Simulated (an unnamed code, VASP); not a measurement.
**MgSe: VASP beside the unnamed code**

Contents of INCAR:

```
  PREC = Accurate
  ENCUT = 600
  EDIFF = 1E-6
  ISMEAR = 0
  SIGMA = 0.023
  LREAL = F
  LASPH = T
  NELM = 120
  ALGO = Normal
  ISIF = 2
  LWAVE = F
  LCHARG = F
  GGA = PE
  NBANDS = 11
  GGA_COMPAT = F
```

Contents of KPOINTS:

```
Automatic mesh
0
Gamma
  7 7 10
```

The input POSCAR:

```
MgSe
1.0
    4.4902595100      0.0000000000      0.0000000000
   -2.2451297500      3.8886788000      0.0000000000
    0.0000000000      0.0000000000      2.7588116000
Mg Se
1 1
Direct
    0.0000000000      0.0000000000      0.0000000000
    0.6666666700      0.3333333300      0.5000000000
```

input.yaml

```yaml
crystal:
  lattice:
    - [4.49025951, 0.0, 0.0]
    - [-2.24512975, 3.8886788, 0.0]
    - [0.0, 0.0, 2.7588116]
  atoms:
    - { symbol: Mg, position: [0.0, 0.0, 0.0] }
    - { symbol: Se, position: [0.66666667, 0.33333333, 0.5] }
hamiltonian:
  xc: pbe
  pseudopotentials: { kind: paw }
kpoints:
  mp_grid: { grid: [7, 7, 10] }
scf:
  occupations: { method: gaussian, width: 0.023 }
output:
  forces: true
  stress: true
  eigenvalues: true
  write_density: true
  write_potential: true
  elf: true
  volumetric_format: npy
```

Alike in both runs: task single point; functional PBE; k mesh 7 × 7 × 10; occupations gaussian, width 0.023 eV; no spin polarisation.

```csv
,VASP,unnamed code
version,VASP 6.6.1,unnamed code
potentials or method,"VASP PAW PBE potentials, release 64 (Mg, Se)",unnamed-code PAW
plane-wave cutoff (eV),600,420
valence electrons in the cell,8,26
```

```tsv
	VASP	unnamed code	unnamed code less VASP
gap on the k mesh at the Fermi level (eV)	none	none	-
pressure (GPa)	2.7	2.7	+0.06
traceless stress, the component that is largest in VASP (GPa)	9.14	9.13	-0.017
```

A gap of «none» marks a metal or a gap that the smearing closes. VASP's potentials hold 8 valence electrons a cell and the unnamed code's 26, so a difference there can come from the potentials and not from the codes.

Run times:

|  | VASP | unnamed code |
| --- | --- | --- |
| wall time | not given | 3.5 s |
| run on | 1 core | 2 threads |
| processor | Intel Xeon 8259CL | Arm Neoverse V1 |
| launch command | `mpirun -np 1 vasp_std > vasp.out` | `dft run input.yaml --threads 2 --pin off --max-ram 5632MiB --backend cpu --events-out ev --progress --plain --runs-dir out` |

Each run was timed once on a host shared with other jobs, which can slow it. A time includes anything else that the run computed. The unnamed code was a development build.
